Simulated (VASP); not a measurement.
SnSe2, a slab with vacuum:

```
CELL_PARAMETERS angstrom
3.87355 0.00000 0.00000
-1.93677 3.35459 0.00000
0.00000 0.00000 30.06503
ATOMIC_POSITIONS crystal
Sn 0.00000 0.00000 0.29935
Se 0.33333 0.66667 0.35129
Se 0.66667 0.33333 0.24741
```

This cell differs from its parent crystal: strain +1.0%.

Base run:

| Property | Result |
| --- | --- |
| Program | VASP 6.6.1 |
| Functional | r2SCAN |
| Potentials or basis | VASP PAW PBE potentials, release 64 (Sn_d, Se) |
| Cutoff | 520 eV |
| k mesh | 12 × 12 × 1 |
| Occupations | gaussian, width 0.01 eV |
| Spin | no spin polarisation |

Its results: band gap on the k mesh 1.17 eV (least direct gap 1.45 eV); largest force 0.008 eV/Å.

**Question.** The run is repeated on the same cell with these changes: functional from r2SCAN to PBE; occupations from gaussian, width 0.01 eV to fermi-dirac, width 0.02 eV. What comes out?

**Answer.** Band gap on the k mesh 0.88 eV (least direct gap 1.16 eV); largest force 0.306 eV/Å.

Caveats: spin-orbit coupling is left out, which moves the levels of the heavy elements; the PAW data sets were made with another functional, which shifts forces and pressure a little (at least some runs).

A k mesh can miss the band edges.

Wall time of the runs with 3 atoms in the input: PBE single point, 4.9 min on one MPI rank of Intel Xeon Platinum 8259CL (Skylake/Cascade Lake); r2SCAN single point, 36 min on one MPI rank of Intel Xeon Platinum 8375C (Ice Lake). Launch command: `mpirun -np 1 vasp_std > vasp.out`. Each time covers all that its run computed. The hosts were shared with other jobs, which can slow a run.
